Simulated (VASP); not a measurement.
# GaN (I-4m2) in VASP: a series of runs

Aim: see how the results for GaN move with the level of theory and the settings. Levels: PBE, r2SCAN. Tasks: G0W0 quasiparticle levels, dielectric tensor.

All numbers are computed with VASP 6.6.1; they aren't measurements. Logs are shortened: lines on timing, memory, paths and dates and some standing lists are left out, and cuts for length are marked.

### Step 1. The cell of the first run

The structure is tetragonal, space group I-4m2 (No. 119). The conventional cell has a = 3.180 Å, b = 3.180 Å, c = 4.318 Å, α = 90.00°, β = 90.00°, γ = 90.00°. Within 2.5 Å of Ga (site symmetry -4m2) lie 4 N at 1.92 Å. N (site symmetry -4m2) has 4 Ga at 1.92 Å within 2.5 Å.

### Step 2. G0W0 quasiparticle levels, PBE

Contents of POSCAR:

```
GaN
1.0
    0.0000000000      2.2489525411      2.1589944395
    2.2489525411      0.0000000000      2.1589944395
    2.2489525411      2.2489525411      0.0000000000
Ga N
1 1
Direct
    0.0000000000      0.0000000000      0.0000000000
    0.2500000000      0.2500000000      0.2500000000
```

Contents of INCAR.step1:

```
SYSTEM = GaN
PREC = Accurate
ENCUT = 500
EDIFF = 1E-8
ISMEAR = 0
SIGMA = 0.01
LREAL = .False.
LASPH = .True.
NELM = 100
ALGO = Normal
LWAVE = .True.
LCHARG = .False.
GGA = PE
```

Contents of INCAR.step2:

```
SYSTEM = GaN
PREC = Accurate
ENCUT = 500
EDIFF = 1E-8
ISMEAR = 0
SIGMA = 0.01
LREAL = .False.
LASPH = .True.
NELM = 1
ALGO = Exact
LWAVE = .True.
LCHARG = .False.
GGA = PE
NBANDS = 100
LOPTICS = .True.
ISTART = 1
```

Contents of INCAR.step3:

```
SYSTEM = GaN
PREC = Accurate
ENCUT = 500
EDIFF = 1E-8
ISMEAR = 0
SIGMA = 0.01
LREAL = .False.
LASPH = .True.
ALGO = EVGW0
LWAVE = .False.
LCHARG = .False.
GGA = PE
NELMGW = 1
NBANDS = 100
ENCUTGW = 150.0
NOMEGA = 96
PRECFOCK = Fast
ISTART = 1
NBANDSGW = 17
OMEGAMAX = 30
```

Contents of KPOINTS:

```
Automatic mesh
0
Gamma
  6 6 6
  0 0 0
```

Potentials or basis: VASP PAW PBE potentials, release 64 (Ga_d_GW, N_GW).

Run with:

```console
$ cat potpaw_PBE.64/Ga_d_GW/POTCAR potpaw_PBE.64/N_GW/POTCAR > POTCAR
$ cp INCAR.step1 INCAR
$ mpirun -np 1 vasp_std > vasp.out
$ cp INCAR.step2 INCAR
$ mpirun -np 1 vasp_std > vasp.out
$ cp INCAR.step3 INCAR
$ mpirun -np 1 vasp_std > vasp.out
```

OUTCAR:

```text
SYSTEM = GaN
   PREC = Accurate
   ENCUT = 500
   EDIFF = 1E-8
   ISMEAR = 0
   LREAL = .False.
   LASPH = .True.
   GGA = PE
   NELMGW = 1
   ENCUTGW = 150.0
   PRECFOCK = Fast
   ISTART = 1

 ion  position               nearest neighbor table
   1  0.000  0.000  0.000-   2 1.92   2 1.92   2 1.92   2 1.92
   2  0.250  0.250  0.250-   1 1.92   1 1.92   1 1.92   1 1.92

  LATTYP: Found a body centered tetragonal cell.
 ALAT       =     3.1804991848
 C/A-ratio  =     1.3576450199

  Lattice vectors:

 A1 = (   0.0000000000,  -2.2489525411,  -2.1589944395)
 A2 = (   0.0000000000,   2.2489525411,  -2.1589944395)
 A3 = (   2.2489525411,   0.0000000000,   2.1589944395)

Analysis of symmetry for initial positions (statically):
=====================================================================
 Subroutine PRICEL returns:
 Original cell was already a primitive cell.

 Routine SETGRP: Setting up the symmetry group for a
 body centered tetragonal supercell.

 Subroutine GETGRP returns: Found  8 space group operations
 (whereof  8 operations were pure point group operations)
 out of a pool of 16 trial point group operations.

The static configuration has the point symmetry D_2d.

Analysis of symmetry for dynamics (positions and initial velocities):
=====================================================================
 Subroutine PRICEL returns:
 Original cell was already a primitive cell.

 Routine SETGRP: Setting up the symmetry group for a
 body centered tetragonal supercell.

 Subroutine GETGRP returns: Found  8 space group operations
 (whereof  8 operations were pure point group operations)
 out of a pool of 16 trial point group operations.

The dynamic configuration has the point symmetry D_2d.

 Subroutine INISYM returns: Found  8 space group operations
 (whereof  8 operations are pure point group operations),
 and found     1 'primitive' translations

----------------------------------------------------------------------------------------

                                     Primitive cell

  volume of cell :      21.8395

  direct lattice vectors                    reciprocal lattice vectors
     0.000000000  2.248952541  2.158994439    -0.222325723  0.222325723  0.231589295
     2.248952541  0.000000000  2.158994439     0.222325723 -0.222325723  0.231589295
     2.248952541  2.248952541  0.000000000     0.222325723  0.222325723 -0.231589295

  length of vectors
     3.117538215  3.117538215  3.180499185     0.390501032  0.390501032  0.390501032

  position of ions in fractional coordinates (direct lattice)
     0.000000000  0.000000000  0.000000000
     0.250000000  0.250000000  0.250000000

  ion indices of the primitive-cell ions
   primitive index   ion index
                 1           1
                 2           2

----------------------------------------------------------------------------------------

 KPOINTS: Automatic mesh

Automatic generation of k-mesh.
 Grid dimensions read from file:
 generate k-points for:    6    6    6

 Generating k-lattice:

  Cartesian coordinates                     Fractional coordinates (reciprocal lattice)
    -0.037054287  0.037054287  0.038598216     0.166666667  0.000000000  0.000000000
     0.037054287 -0.037054287  0.038598216     0.000000000  0.166666667  0.000000000
     0.037054287  0.037054287 -0.038598216     0.000000000  0.000000000  0.166666667

  Length of vectors
     0.065083505  0.065083505  0.065083505

  Shift w.r.t. Gamma in fractional coordinates (k-lattice)
     0.000000000  0.000000000  0.000000000

 Subroutine IBZKPT returns following result:
 ===========================================

 Found     30 irreducible k-points:

 Following reciprocal coordinates:
            Coordinates               Weight
  0.000000  0.000000  0.000000      1.000000
  0.166667 -0.000000  0.000000      8.000000
  0.333333  0.000000  0.000000      8.000000
  0.500000 -0.000000  0.000000      4.000000
  0.166667  0.166667  0.000000      2.000000
  0.333333  0.166667  0.000000      8.000000
[... 16 lines left out ...]
  0.333333  0.000000  0.333333      4.000000
  0.500000  0.000000  0.333333     16.000000
 [... further k-points ...]
   k-points           NKPTS =     30   k-points in BZ     NKDIM =    216   number of bands    NBANDS=    100
   number of dos      NEDOS =    301   number of ions     NIONS =      2
   total plane-waves  NPLWV =  13824
   dimension x,y,z NGX =    24 NGY =   24 NGZ =   24
   dimension x,y,z NGXF=    48 NGYF=   48 NGZF=   48
   ions per type =               1   1
   NGX,Y,Z   is equivalent  to a cutoff of  12.80, 12.80, 12.54 a.u.
   NGXF,Y,Z  is equivalent  to a cutoff of  25.60, 25.60, 25.09 a.u.
 SYSTEM =  GaN
   PREC   = accura    normal or accurate (medium, high low for compatibility)
   ISTART =      1    job   : 0-new  1-cont  2-samecut
   ICHARG =      0    charge: 1-file 2-atom 10-const
   ISPIN  =      1    spin polarized calculation?
   LNONCOLLINEAR =      F non collinear calculations
   LSORBIT =      F    spin-orbit coupling
   LASPH  =      T    aspherical Exc in radial PAW
   ENCUT  =  500.0 eV  36.75 Ry    6.06 a.u.   5.68  5.68  5.80*2*pi/ulx,y,z
   NELM   =     60;   NELMIN=  2; NELMDL=  0     # of ELM steps
   EDIFF  = 0.1E-07   stopping-criterion for ELM
   LREAL  =      F    real-space projection
   EDIFFG = 0.1E-06   stopping-criterion for IOM
   NSW    =      0    number of steps for IOM
   IBRION =     -1    ionic relax: 0-MD 1-quasi-New 2-CG
   NFREE  =      0    steps in history (QN), initial steepest desc. (CG)
   ISIF   =      0    stress and relaxation
   ISYM   =      3    0-nonsym 1-usesym 2-fastsym
   POTIM  = 0.5000    time-step for ionic-motion
   TEBEG  =    0.0;   TEEND  =   0.0 temperature during run
   PSTRESS=    0.0 pullay stress
   NELECT =      18.0000    total number of electrons
   NUPDOWN=      -1.0000    fix difference up-down
   EMIN   =  10.00;   EMAX   =-10.00  energy-range for DOS
   EFERMI =   0.00;   METHOD = LEGACY
   ISMEAR =     0;   SIGMA  =   0.01  broadening in eV -4-tet -1-fermi 0-gaus
   EFERMI_NEDOS =   21; number of points for ismear=-14 and -15
   IALGO  =     38    algorithm
   IMIX   =      4    mixing-type and parameters
     AMIX     =   0.40;   BMIX     =  1.00
     AMIX_MAG =   1.60;   BMIX_MAG =  1.00
  volume/ion in A,a.u.               =      10.92        73.69
  Fermi-wavevector in a.u.,A,eV,Ry     =   1.534917  2.900573 32.054931  2.355971
  Thomas-Fermi vector in A             =   2.641778
   LORBIT       =      0    0 simple, 1 ext, 2 COOP (PROOUT), +10 PAW based schemes
   GGA     = PE    functional components
   LHFCALC =     T    Hartree Fock is set to
   PRECFOCK=fast      Normal, Fast or Accurate (Low or Medium for compatibility)
   ENCUT4O =  -1.0   cutoff for four orbital integrals eV
   NKREDX  =     1    reduce k-point grid by
   NKREDY  =     1    reduce k-point grid by
   NKREDZ  =     1    reduce k-point grid by
   AEXX    =    1.0000 exact exchange contribution
   HFSCREEN=    0.0000 screening length (either q_TF or 0.3 A-1)
   HFSCREENC=   0.0000 screening length for correlation (either q_TF or 0.3 A-1)
   ENCUTFOCK=  -1.0 apply spherical cutoff to Coloumb kernel
   IVDW    =     0    specifies the selected vdW correction
   LEPSILON=     F    determine dielectric tensor
   LRPA    =     F    only Hartree local field effects (RPA)
   LRPAFORCE           =     F    calculate RPA forces
   ENCUTGW             = 150.0    cutoff for response function in eV
   ENCUTGWSOFT         = 120.0    soft cutoff for Coulomb kernel in GW response function in eV
   ENCUTLF             =  -1.0    cutoff for local field effects
   NELMGW              =     1    number of iterations in solving QP/BSE equation
   NELMHF              =     1    number of iterations in the inner HF iteration
   NKREDLFX            =     1    NKREDLFY  =   1   NKREDLFZ  =   1
 non-spin polarized calculation
 Gauss-broadening in eV      SIGMA  =   0.01
  energy-cutoff  :      500.00
  volume of cell :       21.84
 maximum number of plane-waves:       563
  NGX = 14; NGY = 14; NGZ = 14
   NGX = 11   NGY = 11   NGZ = 11
 maximum number of plane-waves:       100
 NGX is ok and might be reduce to    14

 QP shifts <psi_nk| G(iteration)W_0 |psi_nk>: iteration 1
 for sc-GW calculations column KS-energies equals QP-energies in previous step
 and V_xc(KS)=  KS-energies - (<T + V_ion + V_H > + <T+V_H+V_ion>^1  + <V_x>^1)

 k-point   1 :       0.0000    0.0000    0.0000
  band No.  KS-energies  QP-energies   sigma(KS)   V_xc(KS)     V^pw_x(r,r')   Z            occupation Imag(sigma)

      1     -10.7265     -11.8824     -16.6242     -14.9070     -24.7265       0.6732       2.0000       1.0757
      2      -7.9480     -10.8756     -25.4356     -21.4388     -34.7119       0.7325       2.0000       0.2071
      3      -7.9480     -10.8756     -25.4356     -21.4388     -34.7119       0.7325       2.0000       0.2071
      4      -7.9028     -10.8311     -25.4736     -21.4759     -34.7733       0.7325       2.0000       0.2091
      5      -7.5714     -10.6054     -25.8972     -21.7872     -35.1581       0.7382       2.0000       0.1493
      6      -7.5662     -10.6183     -25.9370     -21.8174     -35.1924       0.7409       2.0000       0.1491
[... 9 lines left out ...]
     16      24.3028      24.6008      -9.3996      -9.7750      -3.0758       0.7939       0.0000      -0.6536
     17      25.0468      25.7939     -11.4260     -12.3642      -5.7214       0.7963       0.0000      -0.4117

 k-point   2 :       0.1667   -0.0000    0.0000
  band No.  KS-energies  QP-energies   sigma(KS)   V_xc(KS)     V^pw_x(r,r')   Z            occupation Imag(sigma)

      1     -10.4154     -11.6426     -17.1913     -15.3941     -25.3194       0.6828       2.0000       1.0314
      2      -7.9100     -10.8450     -25.4828     -21.4803     -34.7657       0.7333       2.0000       0.2057
      3      -7.8841     -10.8167     -25.4768     -21.4775     -34.7630       0.7333       2.0000       0.2081
      4      -7.8098     -10.6732     -24.9930     -21.0972     -34.1554       0.7350       2.0000       0.2380
      5      -7.5704     -10.6120     -25.9058     -21.7939     -35.1658       0.7397       2.0000       0.1506
      6      -7.5704     -10.6120     -25.9058     -21.7939     -35.1658       0.7397       2.0000       0.1506
[... 9 lines left out ...]
     16      23.5047      23.9290      -9.8000     -10.3342      -3.8481       0.7941       0.0000      -0.4759
     17      26.9052      27.6606      -9.7750     -10.7272      -3.1030       0.7933       0.0000      -0.7785

 k-point   3 :       0.3333    0.0000    0.0000
  band No.  KS-energies  QP-energies   sigma(KS)   V_xc(KS)     V^pw_x(r,r')   Z            occupation Imag(sigma)

      1      -9.8739     -11.4127     -19.2575     -17.0462     -27.6617       0.6959       2.0000       0.8431
      2      -7.8611     -10.8067     -25.5323     -21.5172     -34.8127       0.7336       2.0000       0.2000
      3      -7.8278     -10.7806     -25.5767     -21.5559     -34.8717       0.7344       2.0000       0.1996
      4      -7.5570     -10.6011     -25.9448     -21.8323     -35.2247       0.7402       2.0000       0.1557
      5      -7.5366     -10.5786     -25.9458     -21.8374     -35.2327       0.7404       2.0000       0.1547
      6      -7.1449      -9.6620     -23.3921     -19.9681     -32.0571       0.7351       2.0000       0.3543
[... 9 lines left out ...]
     16      23.7238      24.3011     -10.6278     -11.3594      -4.5740       0.7891       0.0000      -0.4669
     17      30.0883      31.0061     -10.9421     -12.0859      -3.7354       0.8024       0.0000      -1.1450

 k-point   4 :       0.5000   -0.0000    0.0000
  band No.  KS-energies  QP-energies   sigma(KS)   V_xc(KS)     V^pw_x(r,r')   Z            occupation Imag(sigma)

      1      -9.6879     -11.4502     -20.5302     -18.0161     -29.1511       0.7010       2.0000       0.7212
      2      -7.8522     -10.8025     -25.5297     -21.5107     -34.8019       0.7341       2.0000       0.1966
      3      -7.8172     -10.7763     -25.5820     -21.5548     -34.8661       0.7348       2.0000       0.1949
      4      -7.5304     -10.5783     -25.9939     -21.8799     -35.2963       0.7409       2.0000       0.1585
      5      -7.5021     -10.5505     -26.0045     -21.8936     -35.3110       0.7415       2.0000       0.1571
      6      -6.3045      -8.6286     -23.2513     -20.0938     -31.7355       0.7361       2.0000       0.3847
[... 374 lines left out ...]
      3      -7.7027     -10.7003     -25.7636     -21.7005     -35.0894       0.7377       2.0000       0.1907
      4      -7.5838     -10.6028     -25.9374     -21.8562     -35.2735       0.7397       2.0000       0.1826
      5      -7.5134     -10.5583     -25.9594     -21.8510     -35.2504       0.7411       2.0000       0.1549
      6      -5.5488      -7.6248     -22.7665     -19.9399     -30.9737       0.7344       2.0000       0.4158
[... 9 lines left out ...]
     16      29.1404      30.0475     -11.5752     -12.7215      -4.4297       0.7913       0.0000      -1.0920
     17      30.7016      31.7617     -11.4756     -12.7971      -4.6766       0.8022       0.0000      -0.9663

 k-point  23 :       0.3333    0.0000    0.3333
  band No.  KS-energies  QP-energies   sigma(KS)   V_xc(KS)     V^pw_x(r,r')   Z            occupation Imag(sigma)

      1      -9.6701     -11.3626     -20.2022     -17.7915     -28.7586       0.7020       2.0000       0.7604
      2      -7.7879     -10.7293     -25.2131     -21.2220     -34.3492       0.7370       2.0000       0.1909
      3      -7.6900     -10.6714     -25.7803     -21.7370     -35.1213       0.7374       2.0000       0.1988
      4      -7.6696     -10.6608     -25.8183     -21.7628     -35.1593       0.7376       2.0000       0.1955
      5      -7.5098     -10.5641     -25.9963     -21.8784     -35.2785       0.7417       2.0000       0.1513
      6      -6.9570      -9.3361     -22.8120     -19.5698     -31.2866       0.7338       2.0000       0.3820
[... 9 lines left out ...]
     16      29.6802      30.5767     -11.3748     -12.4948      -4.5629       0.8005       0.0000      -1.0077
     17      31.2891      31.8594      -9.6846     -10.3917      -2.8700       0.8067       0.0000      -1.1070

 k-point  24 :       0.5000    0.0000    0.3333
  band No.  KS-energies  QP-energies   sigma(KS)   V_xc(KS)     V^pw_x(r,r')   Z            occupation Imag(sigma)

      1      -9.5233     -11.4266     -21.3310     -18.6410     -30.0862       0.7075       2.0000       0.6515
      2      -7.8037     -10.7563     -25.3351     -21.3260     -34.5138       0.7365       2.0000       0.1894
      3      -7.6557     -10.6557     -25.7925     -21.7295     -35.1162       0.7384       2.0000       0.1879
      4      -7.6341     -10.6398     -25.8564     -21.7873     -35.1888       0.7387       2.0000       0.1879
      5      -7.5068     -10.5626     -26.0042     -21.8882     -35.2979       0.7424       2.0000       0.1539
      6      -6.0949      -8.2424     -22.4992     -19.5698     -30.7393       0.7331       2.0000       0.4205
[... 9 lines left out ...]
     16      28.8235      29.7113     -11.4554     -12.5692      -4.5923       0.7971       0.0000      -0.9784
     17      30.9718      31.7044      -9.9826     -10.8909      -3.3272       0.8065       0.0000      -0.9774

 [... further k-points ...]
```

It took 22 min on 1 thread of Intel Xeon 8259CL, shared host; peak memory 0.55 GiB.

What came out:

```yaml
Quasiparticle_gap: 3.12 eV
Least_direct_quasiparticle_gap: 3.12 eV
Band_gap_of_the_starting_levels_on_the_mesh: 1.91 eV
Least_direct_gap_of_the_starting_levels_on_the_mesh: 1.91 eV
```

Caveat: the k points lie up to 0.41 Å⁻¹ apart; bands, screening cutoff and mesh are small and nothing is extrapolated, so the quasiparticle values aren't converged; the structure was generated, so it needn't be the stable form of GaN.

[end of part 1 of 2]
